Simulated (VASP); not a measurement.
# Si5NiO12 (P1) in VASP: single point with PBEsol+U

Aim: the single point of Si5NiO12 with PBEsol+U.

All numbers are computed with VASP 6.6.1; they aren't measurements. Logs are shortened: lines on timing, memory, paths and dates and some standing lists are left out, and cuts for length are marked.

### Step 1. The cell of the first run

The typed cell holds 18 atoms: a = 9.833 Å, b = 4.916 Å, c = 5.408 Å, α = 90.00°, β = 90.00°, γ = 120.00°.

### Step 2. Single point, PBEsol+U, collinear spin

Input file INCAR:

```
PREC = Accurate ; ENCUT = 520
EDIFF = 1E-6 ; ISMEAR = 0
SIGMA = 0.05 ; LREAL = Auto
LASPH = True ; NELM = 150
ALGO = Normal ; ISIF = 2
LWAVE = False ; LCHARG = True
ISPIN = 2 ; MAGMOM = 1.93 0 0 0 0 0 0.35 0.01 0.29 0.02 0.03 0.03 0.05 0.01 0.32 0.01 0.33 0
LORBIT = 11 ; LMAXMIX = 4
LDAU = True ; LDAUTYPE = 2
LDAUL = 2 -1 -1 ; LDAUU = 5 0 0
LDAUJ = 0 0 0 ; LDAUPRINT = 1
GGA = PS ; LVHAR = True
NBANDS = 70 ; KPAR = 4
```

Input file KPOINTS:

```
regular mesh
0
Gamma
  4 4 3
```

Input file POSCAR:

```
Si5NiO12
1.0
    9.8327200000      0.0000000000      0.0000000000
   -2.4581800000      4.2576927000      0.0000000000
    0.0000000000      0.0000000000      5.4084000000
Ni Si O
1 5 12
Direct
    0.2276730509      0.0167602132      0.6729315115
    0.7327447177      0.9822286950      0.6596868457
    0.9955031988      0.4569620289      0.3361602475
    0.5019566314      0.4560873913      0.3242791530
    0.2723466675      0.5663218984      0.0193944739
    0.7693824824      0.5215083281      0.9891612292
    0.2005962525      0.3375042496      0.7777810626
    0.7047173918      0.2536846634      0.7758837011
    0.3643616813      0.1172396500      0.4218935507
    0.8583674432      0.1173683190      0.4332581123
    0.4353541174      0.5941417731      0.1126439093
    0.9334413600      0.5751193706      0.1041009841
    0.1428784063      0.4226063247      0.2408122776
    0.6414641766      0.4105526909      0.2103090048
    0.0409574612      0.7049881868      0.5639303615
    0.5676724717      0.7039345913      0.5531612583
    0.3062425160      0.9129617074      0.9362867776
    0.7998856691      0.8507141800      0.8740508076
```

Potentials or basis: VASP PAW PBE potentials, release 64 (Ni, Si, O).

Command:

```
$ cat potpaw_PBE.64/Ni/POTCAR potpaw_PBE.64/Si/POTCAR potpaw_PBE.64/O/POTCAR > POTCAR
$ mpirun -np 4 vasp_std > vasp.out
```

OUTCAR:

```text
PREC = Accurate
   ENCUT = 520
   EDIFF = 1E-6
   ISMEAR = 0
   LREAL = Auto
   LASPH = True
   NELM = 150
   ISIF = 2
   ISPIN = 2
   LORBIT = 11
   GGA = PS

 ion  position               nearest neighbor table
   1  0.228  0.017  0.673-   9 1.80  15 1.80  17 1.81   7 1.82   5 3.10   4 3.11
   2  0.733  0.982  0.660-  16 1.62   8 1.62  18 1.62  10 1.63   3 3.03   6 3.04   4 3.04   6 3.06

   3  0.996  0.457  0.336-  10 1.62  13 1.62  12 1.62  15 1.63   2 3.03   5 3.03   6 3.04
   4  0.502  0.456  0.324-  14 1.62   9 1.62  11 1.63  16 1.63   2 3.04   5 3.06   6 3.08   1 3.11

   5  0.272  0.566  0.019-  11 1.62  17 1.63  13 1.63   7 1.64   3 3.03   4 3.06   1 3.10
   6  0.769  0.522  0.989-  18 1.62  14 1.62   8 1.62  12 1.62   2 3.04   3 3.04   2 3.06   4 3.08

   7  0.201  0.338  0.778-   5 1.64   1 1.82
   8  0.705  0.254  0.776-   2 1.62   6 1.62
   9  0.364  0.117  0.422-   4 1.62   1 1.80
  10  0.858  0.117  0.433-   3 1.62   2 1.63
  11  0.435  0.594  0.113-   5 1.62   4 1.63
  12  0.933  0.575  0.104-   6 1.62   3 1.62
  13  0.143  0.423  0.241-   3 1.62   5 1.63
  14  0.641  0.411  0.210-   4 1.62   6 1.62
  15  0.041  0.705  0.564-   3 1.63   1 1.80
  16  0.568  0.704  0.553-   2 1.62   4 1.63
  17  0.306  0.913  0.936-   5 1.63   1 1.81
  18  0.800  0.851  0.874-   6 1.62   2 1.62

  Warning from LATTYP: Monoclinic adjustment (A1->A3, A2->A1, A3->A2)!
  LATTYP: Found a simple orthorhombic cell.
 ALAT       =     4.9163600397
 B/A-ratio  =     1.1000821657
 C/A-ratio  =     1.7320507982

  Lattice vectors:

 A1 = (  -2.4581800000,   4.2576927000,   0.0000000000)
 A2 = (   0.0000000000,   0.0000000000,   5.4084000000)
 A3 = (   7.3745400000,   4.2576927000,   0.0000000000)

Analysis of symmetry for initial positions (statically):
=====================================================================
 Subroutine PRICEL returns:
 Original cell was already a primitive cell.

 Routine SETGRP: Setting up the symmetry group for a
 simple orthorhombic supercell.

 Subroutine GETGRP returns: Found  1 space group operations
 (whereof  1 operations were pure point group operations)
 out of a pool of  8 trial point group operations.

The static configuration has the point symmetry C_1 .

Analysis of symmetry for dynamics (positions and initial velocities):
=====================================================================
 Subroutine PRICEL returns:
 Original cell was already a primitive cell.

 Routine SETGRP: Setting up the symmetry group for a
 simple orthorhombic supercell.

 Subroutine GETGRP returns: Found  1 space group operations
 (whereof  1 operations were pure point group operations)
 out of a pool of  8 trial point group operations.

The dynamic configuration has the point symmetry C_1 .

Analysis of structural, dynamic, and magnetic symmetry:
=====================================================================
 Subroutine PRICEL returns:
 Original cell was already a primitive cell.

 Routine SETGRP: Setting up the symmetry group for a
 simple orthorhombic supercell.

 Subroutine GETGRP returns: Found  1 space group operations
 (whereof  1 operations were pure point group operations)
 out of a pool of  8 trial point group operations.

The overall configuration has the point symmetry C_1 .

 Subroutine INISYM returns: Found  1 space group operations
 (whereof  1 operations are pure point group operations),
 and found     1 'primitive' translations

----------------------------------------------------------------------------------------

                                     Primitive cell

  volume of cell :     226.4210

  direct lattice vectors                    reciprocal lattice vectors
     9.832720000  0.000000000  0.000000000     0.101701259  0.058717248  0.000000000
    -2.458180000  4.257692700  0.000000000     0.000000000  0.234868994  0.000000000
     0.000000000  0.000000000  5.408400000     0.000000000  0.000000000  0.184897567

  length of vectors
     9.832720000  4.916360040  5.408400000     0.117434498  0.234868994  0.184897567

  position of ions in fractional coordinates (direct lattice)
     0.227673051  0.016760213  0.672931512
     0.732744718  0.982228695  0.659686846
[... 113 lines left out ...]
   IBRION =     -1    ionic relax: 0-MD 1-quasi-New 2-CG
   NFREE  =      0    steps in history (QN), initial steepest desc. (CG)
   ISIF   =      2    stress and relaxation
   ISYM   =      2    0-nonsym 1-usesym 2-fastsym
   POTIM  = 0.5000    time-step for ionic-motion
   TEBEG  =    0.0;   TEEND  =   0.0 temperature during run
   PSTRESS=    0.0 pullay stress
   NELECT =     102.0000    total number of electrons
   NUPDOWN=      -1.0000    fix difference up-down
   EMIN   =  10.00;   EMAX   =-10.00  energy-range for DOS
   EFERMI =   0.00;   METHOD = LEGACY
   ISMEAR =     0;   SIGMA  =   0.05  broadening in eV -4-tet -1-fermi 0-gaus
   EFERMI_NEDOS =   21; number of points for ismear=-14 and -15
   IALGO  =     38    algorithm
   IMIX   =      4    mixing-type and parameters
     AMIX     =   0.40;   BMIX     =  1.00
     AMIX_MAG =   1.60;   BMIX_MAG =  1.00
  volume/ion in A,a.u.               =      12.58        84.89
  Fermi-wavevector in a.u.,A,eV,Ry     =   1.254978  2.371564 21.428750  1.574969
  Thomas-Fermi vector in A             =   2.388756
   LORBIT       =     11    0 simple, 1 ext, 2 COOP (PROOUT), +10 PAW based schemes
 LDA+U is selected, type is set to LDAUTYPE =  2
   angular momentum for each species LDAUL =     2   -1   -1
   U (eV)           for each species LDAUU =   5.0  0.0  0.0
   J (eV)           for each species LDAUJ =   0.0  0.0  0.0
   GGA     = PS    functional components
   LHFCALC =     F    Hartree Fock is set to
   AEXX    =    0.0000 exact exchange contribution
   IVDW    =     0    specifies the selected vdW correction
   LEPSILON=     F    determine dielectric tensor
   LRPA    =     F    only Hartree local field effects (RPA)
 spin polarized calculation
 Gauss-broadening in eV      SIGMA  =   0.05
  energy-cutoff  :      520.00
  volume of cell :      226.42
 maximum number of plane-waves:      6144
 NGX is ok and might be reduce to    80

atom =   1  type =  1  l = 2

 onsite density matrix

spin component  1

  1.0386  0.0001 -0.0012  0.0039  0.0013
  0.0001  1.0174 -0.0203  0.0012 -0.0117
 -0.0012 -0.0203  1.0164  0.0010  0.0101
  0.0039  0.0012  0.0010  1.0510 -0.0017
  0.0013 -0.0117  0.0101 -0.0017  1.0033

spin component  2

  0.3825  0.0078  0.0261 -0.0502 -0.0382
  0.0078  0.6849  0.2457 -0.0091  0.0852
  0.0261  0.2457  0.7815 -0.0119 -0.0786
 -0.0502 -0.0091 -0.0119  0.4219 -0.0102
 -0.0382  0.0852 -0.0786 -0.0102  0.8031

 occupancies and eigenvectors

  o =  0.3450  v =  0.0000  0.0000  0.0000  0.0000  0.0000  0.8310 -0.0184 -0.0094  0.5496  0.0832      0.0000  0.0000  0.0000  0.0000  0.0000  0.0000  0.0000  0.0000  0.0000  0.0000
  o =  0.4450  v =  0.0000  0.0000  0.0000  0.0000  0.0000  0.1501  0.7084 -0.6025 -0.1697 -0.2896      0.0000  0.0000  0.0000  0.0000  0.0000  0.0000  0.0000  0.0000  0.0000  0.0000
  o =  0.4548  v =  0.0000  0.0000  0.0000  0.0000  0.0000 -0.5273  0.1872 -0.0931  0.8174 -0.1007      0.0000  0.0000  0.0000  0.0000  0.0000  0.0000  0.0000  0.0000  0.0000  0.0000
  o =  0.8436  v =  0.0000  0.0000  0.0000  0.0000  0.0000  0.0806 -0.2730  0.1499  0.0149 -0.9467      0.0000  0.0000  0.0000  0.0000  0.0000  0.0000  0.0000  0.0000  0.0000  0.0000
  o =  0.9855  v =  0.0000  0.0000  0.0000  0.0000  0.0000  0.0476  0.6231  0.7783 -0.0298 -0.0529      0.0000  0.0000  0.0000  0.0000  0.0000  0.0000  0.0000  0.0000  0.0000  0.0000
  o =  0.9960  v =  0.0044 -0.7194 -0.4547  0.0071 -0.5249  0.0000  0.0000  0.0000  0.0000  0.0000      0.0000  0.0000  0.0000  0.0000  0.0000  0.0000  0.0000  0.0000  0.0000  0.0000
  o =  0.9978  v =  0.0448  0.1742  0.6119 -0.0425 -0.7691  0.0000  0.0000  0.0000  0.0000  0.0000      0.0000  0.0000  0.0000  0.0000  0.0000  0.0000  0.0000  0.0000  0.0000  0.0000
  o =  1.0376  v =  0.9611 -0.0278 -0.0132 -0.2692  0.0539  0.0000  0.0000  0.0000  0.0000  0.0000      0.0000  0.0000  0.0000  0.0000  0.0000  0.0000  0.0000  0.0000  0.0000  0.0000
  o =  1.0431  v = -0.0025 -0.6676  0.6458  0.1000  0.3569  0.0000  0.0000  0.0000  0.0000  0.0000      0.0000  0.0000  0.0000  0.0000  0.0000  0.0000  0.0000  0.0000  0.0000  0.0000
  o =  1.0523  v = -0.2725 -0.0750  0.0406 -0.9569  0.0523  0.0000  0.0000  0.0000  0.0000  0.0000      0.0000  0.0000  0.0000  0.0000  0.0000  0.0000  0.0000  0.0000  0.0000  0.0000

 number of electron     101.9999986 magnetization       4.0000021

 Free energy of the ion-electron system (eV)
  ---------------------------------------------------
  ext. energy  EPLUGINS =         0.00000000
  ---------------------------------------------------
  free energy    TOTEN  =      -136.85873103 eV

  energy without entropy =     -136.85708177  energy(sigma->0) =     -136.85790640

 E-fermi :   1.2123     XC(G=0):  -9.5844

 val. band max:        1.1604218903   @ k =  -0.2500   0.2500  -0.3333
 cond. band min:       1.2645816495   @ k =   0.0000   0.5000   0.3333
 fundamental gap:      0.1041597593
 Fermi energy:         1.2122752914

 spin component 1

 k-point     1 :       0.0000    0.0000    0.0000
  band No.  band energies     occupation
      1     -18.3778      1.00000
      2     -17.6667      1.00000
      3     -17.4731      1.00000
      4     -16.9490      1.00000
      5     -16.8008      1.00000
      6     -16.3665      1.00000
[... 3161 lines left out ...]
     62      11.1371      0.00000
     63      11.2478      0.00000

 [... further k-points ...]

 [bands above 63 left out]

------------------------ aborting loop because EDIFF is reached ----------------------------------------

  FORCE on cell =-STRESS in cart. coord.  units (eV):
  Direction    XX          YY          ZZ          XY          YZ          ZX
  --------------------------------------------------------------------------------------
  -------------------------------------------------------------------------------------
  Total        0.4107589      1.1602918      1.7021312      0.1617179     -0.8730471      0.1349851
  in kB        2.9065696      8.2103376     12.0444462      1.1443314     -6.1777661      0.9551680
  external PRESSURE =       7.7204511 kB  Pullay stress =       0.0000000 kB

 VOLUME and BASIS-vectors are now :
 -----------------------------------------------------------------------------
  energy-cutoff  :      520.00
  volume of cell :      226.42
      direct lattice vectors                 reciprocal lattice vectors
     9.832720000  0.000000000  0.000000000     0.101701259  0.058717248  0.000000000
    -2.458180000  4.257692700  0.000000000     0.000000000  0.234868994  0.000000000
     0.000000000  0.000000000  5.408400000     0.000000000  0.000000000  0.184897567

 POSITION                                       TOTAL-FORCE (eV/Angst)
 -----------------------------------------------------------------------------------
      2.19745      0.07136      3.63948         0.062537     -0.018471     -0.032855
      4.79038      4.18203      3.56785        -0.015592      0.004237     -0.002676
      8.66521      1.94560      1.81809         0.027451     -0.039332     -0.034149
      3.81445      1.94188      1.75383         0.017518      0.029398      0.002856
      1.28579      2.41122      0.10489         0.040685     -0.011381      0.055880
      6.28316      2.22042      5.34978         0.020149      0.016181     -0.008373
[... 10 lines left out ...]
      0.76697      3.88711      5.06381        -0.444176      0.278213     -0.582995
      5.77384      3.62208      4.72722         0.010190      0.025116      0.012682
 -----------------------------------------------------------------------------------
    total drift:                               -0.012716      0.001818      0.001918

  FREE ENERGIE OF THE ION-ELECTRON SYSTEM (eV)
  ---------------------------------------------------
  free  energy   TOTEN  =      -136.8587310305 eV

  energy  without entropy=     -136.8570817674  energy(sigma->0) =     -136.85790640

 total charge

# of ion       s       p       d       tot
------------------------------------------
    1        0.486   0.696   8.163   9.345
    2        0.650   1.003   0.000   1.654
    3        0.656   1.003   0.000   1.660
    4        0.655   1.005   0.000   1.660
    5        0.661   1.007   0.000   1.668
    6        0.649   1.002   0.000   1.652
[... 10 lines left out ...]
   17        1.565   3.481   0.000   5.046
   18        1.547   3.678   0.000   5.226
--------------------------------------------------
tot         22.400  48.996   8.163  79.560

 magnetization (x)

# of ion       s       p       d       tot
------------------------------------------
    1       -0.005   0.058   2.049   2.102
    2       -0.000  -0.000   0.000  -0.000
    3        0.000   0.002   0.000   0.002
    4        0.001   0.003   0.000   0.004
    5       -0.000   0.002   0.000   0.002
    6       -0.000   0.000   0.000   0.000
[... 10 lines left out ...]
   17        0.010   0.349   0.000   0.359
   18        0.000   0.004   0.000   0.004
--------------------------------------------------
tot          0.038   1.592   2.049   3.679
```

It took 20 min on 4 MPI ranks of Oxide Virtual Turin-like, shared host; peak memory 0.77 GiB.

Results:

* Free energy: -136.8587 eV
* Pressure: 0.8 GPa
* Largest force: 0.843 eV/Å
* Band gap on the k mesh: 0.10 eV (least direct gap 0.11 eV)
* Net moment: 4.00 μB per cell
* Site moments: Ni +2.10; Si -0.00, +0.00 (each value once); O +0.37, +0.01, +0.32, +0.03, +0.04, +0.05, +0.34, +0.36, +0.00 (each value once) μB
* Valence electrons inside the program's atomic spheres: Ni 9.35; Si 1.65, 1.66, 1.67 (each value once); O 5.03, 5.22, 5.06, 5.21, 5.20, 5.05, 5.23 (each value once)

Forces in eV/Å, atoms in the order of the input:
```
Ni   0.063 -0.018 -0.033
Si  -0.016  0.004 -0.003
Si   0.027 -0.039 -0.034
Si   0.018  0.029  0.003
Si   0.041 -0.011  0.056
Si   0.020  0.016 -0.008
O    0.363 -0.559 -0.320
O   -0.012  0.013 -0.009
O   -0.511 -0.279  0.609
O    0.006 -0.014 -0.012
O    0.014  0.021 -0.013
O    0.025  0.010 -0.001
O    0.016 -0.015 -0.002
O    0.008 -0.012  0.020
O    0.390  0.575  0.310
O   -0.019 -0.023  0.009
O   -0.444  0.278 -0.583
O    0.010  0.025  0.013
```

Eigenvalues of the final occupation matrices:
```
    site  spin  trace               eigenvalues
site 1 d     1   5.13  1.00 1.00 1.04 1.04 1.05
site 1 d     2   3.07  0.34 0.44 0.45 0.84 0.99
```

Caveat: the PAW data sets were made with another functional, which shifts forces and pressure a little; a cell with one magnetic atom can't hold antiferromagnetic order, which such compounds often take. A k mesh can miss the band edges.
